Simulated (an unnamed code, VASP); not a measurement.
## One calculation of AlGa3N4, two programs

```
Al Ga N
1.0
     4.54284   -0.06840   -0.06840
    -0.06840    4.54284   -0.06840
    -0.06840   -0.06840    4.54284
Al Ga N
1 3 4
Direct
  0.00000 0.00000 0.00000
  0.50000 0.50000 0.00000
  0.50000 0.00000 0.50000
  0.00000 0.50000 0.50000
  0.75481 0.75481 0.24519
  0.75481 0.24519 0.75481
  0.24519 0.75481 0.75481
  0.24519 0.24519 0.24519
```

Alike in both runs: task single point; functional LDA; k mesh 6 × 6 × 6; occupations gaussian, width 0.05 eV; no spin polarisation.

```csv
,VASP,unnamed code
version,VASP 6.6.1,unnamed code
potentials or method,"VASP PAW LDA potentials, release 64 (Al, Ga_d, N), cutoff 520 eV","scalar-relativistic, plane waves, PAW"
valence electrons in the cell,62,62
```

```csv
,VASP,unnamed code,unnamed code less VASP
gap on the k mesh at the Fermi level (eV),1.89,1.88,-0.007
least direct gap on the mesh (eV),1.89,1.88,-0.007
pressure (GPa),-12.1,-12.8,-0.74
"traceless stress, the component that is largest in VASP (GPa)",5.37,5.28,-0.091
rms of the force components (eV/Å),0.220,0.209,-0.0111
```

LDA's correlation is that of Perdew and Zunger in VASP and of Perdew and Wang (1992) in the unnamed code. Atom by atom the forces differ by 0.015 eV/Å (rms over components).

Cost of the runs:

|  | VASP | unnamed code |
| --- | --- | --- |
| wall time | not given | 9.7 s |
| run on | 1 core | 2 threads |
| processor | Intel Xeon 6975P-C (Granite Rapids) | Arm Neoverse V2 |
| launch command | `mpirun -np 1 vasp_std > vasp.out` | `dft run input.yaml --threads 2 --pin off --max-ram 4096MiB --backend cpu --events-out ev --progress --plain --runs-dir out` |

Each run was timed once on a host shared with other jobs, which can slow it. A time includes anything else that the run computed. The unnamed code was a development build.
